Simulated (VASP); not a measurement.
Input of a VASP 6.6.1 run:

INCAR

```
ALGO = Normal
DIPOL = 0.5 0.5 0.402
EDIFF = 1E-6
ENCUT = 400
GGA = PE
GGA_COMPAT = False
IDIPOL = 3
ISIF = 2
ISMEAR = 0
ISPIN = 2
IVDW = 12
LASPH = True
LCHARG = False
LDIPOL = True
LMAXMIX = 4
LORBIT = 11
LREAL = False
LWAVE = False
MAGMOM = 0 0 0 0 0 0
NBANDS = 37
NELM = 200
NELMDL = -8
PREC = Accurate
SIGMA = 0.05
```

The input KPOINTS:

```
k-points
0
Gamma
  9 9 1
```

File POSCAR:

```
ZrTeSe
1.0
    3.7665601889      0.0000000000      0.0000000000
   -1.8832800945      3.2619368084      0.0000000000
    0.0000000000      0.0000000000     24.5974557627
Zr Se Te
2 2 2
Direct
    0.0000000000      0.0000000000      0.2632163283
    0.0000000000      0.5000000000      0.5526254424
    0.3333333333      0.6666666667      0.3272179025
    0.3333333333      1.1666666667      0.6166270166
    0.3333333333      0.6666666667      0.1829457503
    0.3333333333      1.1666666667      0.4723548644
```

Potentials or basis: VASP PAW PBE potentials, release 64 (Zr_sv, Se, Te).

Command:

```console
$ cat potpaw_PBE.64/Zr_sv/POTCAR potpaw_PBE.64/Se/POTCAR potpaw_PBE.64/Te/POTCAR > POTCAR
$ mpirun -np 1 vasp_std > vasp.out
```

Q: Estimate the net moment.

A: 0.00 μB per cell.

Q: What does it give for the band gap on the k mesh?

A: 0.15 eV (least direct gap 0.46 eV).

Q: Estimate the largest force.

A: 0.098 eV/Å.

Forces in eV/Å, atoms in the order of the input:
```
Zr  -0.004 -0.002  0.022
Zr  -0.002 -0.001 -0.052
Se  -0.009 -0.005  0.097
Se   0.002  0.001  0.019
Te   0.006  0.003  0.002
Te   0.007  0.004 -0.088
```

Caveat: semilocal functionals underestimate gaps, and a narrow one can read as zero; spin-orbit coupling is left out, which moves the levels of the heavy elements.

The PBE+D3(BJ) single point behind this (6 atoms in its input) took 19 min of wall time on one MPI rank of virtual AMD Turin. The host was shared, so the time is rough.
